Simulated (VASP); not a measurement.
Write the native input for VASP 6.6.1 that does the following.

| Property | Result |
| --- | --- |
| Task | relaxation of cell and atoms |
| Functional | PBE |
| Potentials or basis | VASP PAW PBE potentials, release 64 (Be, Pd, Cl) |
| Cutoff | 600 eV |
| k mesh | 4 × 4 × 4 |
| Occupations | gaussian, width 0.1 eV |
| Spin | no spin polarisation |
| Dipole correction | no |
| Further INCAR settings | ALGO = Normal; EDIFF = 1e-07; IBRION = 2; EDIFFG = -0.04; NSW = 90; ISIF = 3 |

The structure of Be3PdCl3 lies in POSCAR:

```
Be3PdCl3
1.0
    4.9469794673      0.0000000000      0.0000000000
    0.0000000000      4.9469794673      0.0000000000
    0.0000000000      0.0000000000      4.9469794673
Be Pd Cl
3 1 3
Direct
    0.5000000000      0.0000000000      0.0000000000
    0.0000000000      0.5000000000      0.0000000000
    0.0000000000      0.0000000000      0.5000000000
    0.0000000000      0.0000000000      0.0000000000
    0.0000000000      0.5000000000      0.5000000000
    0.5000000000      0.0000000000      0.5000000000
    0.5000000000      0.5000000000      0.0000000000
```

One way to write it, as run:

INCAR

```
SYSTEM = Be3PdCl3
PREC = Accurate
ENCUT = 600
EDIFF = 1E-7
ISMEAR = 0
SIGMA = 0.1
LREAL = .FALSE.
LASPH = .TRUE.
NELM = 120
ALGO = Normal
ISIF = 3
LWAVE = .FALSE.
LCHARG = .FALSE.
GGA = PE
IBRION = 2
NSW = 90
EDIFFG = -0.04
GGA_COMPAT = .FALSE.
NELMIN = 4
```

KPOINTS

```
regular mesh
0
G
  4 4 4
  0 0 0
```

Potentials or basis: VASP PAW PBE potentials, release 64 (Be, Pd, Cl).

Run with:

```console
$ cat potpaw_PBE.64/Be/POTCAR potpaw_PBE.64/Pd/POTCAR potpaw_PBE.64/Cl/POTCAR > POTCAR
$ mpirun -np 1 vasp_std > vasp.out
```

It gave:

```json
{"Relaxed volume": "15.37 Å³/atom", "Relaxed cell": "a = 4.756 Å, b = 4.756 Å, c = 4.756 Å, α = 90.00°, β = 90.00°, γ = 90.00°", "Space group after relaxing (to 0.1 Å)": "Pm-3m (No. 221)", "Energy gained by relaxing": "43.1 meV/atom", "Ionic steps": "3", "Pressure after relaxing": "0.0 GPa", "Band gap on the k mesh": "zero (an odd number of electrons rules out a gap without spin polarisation)"}
```

Caveat: an odd number of electrons without spin polarisation forces a metal; a magnetic or distorted state may lie lower.

Run time: 45 s on 1 thread of Intel(R) Xeon(R) 6975P-C (Granite Rapids) (shared host), peak memory 0.26 GiB.
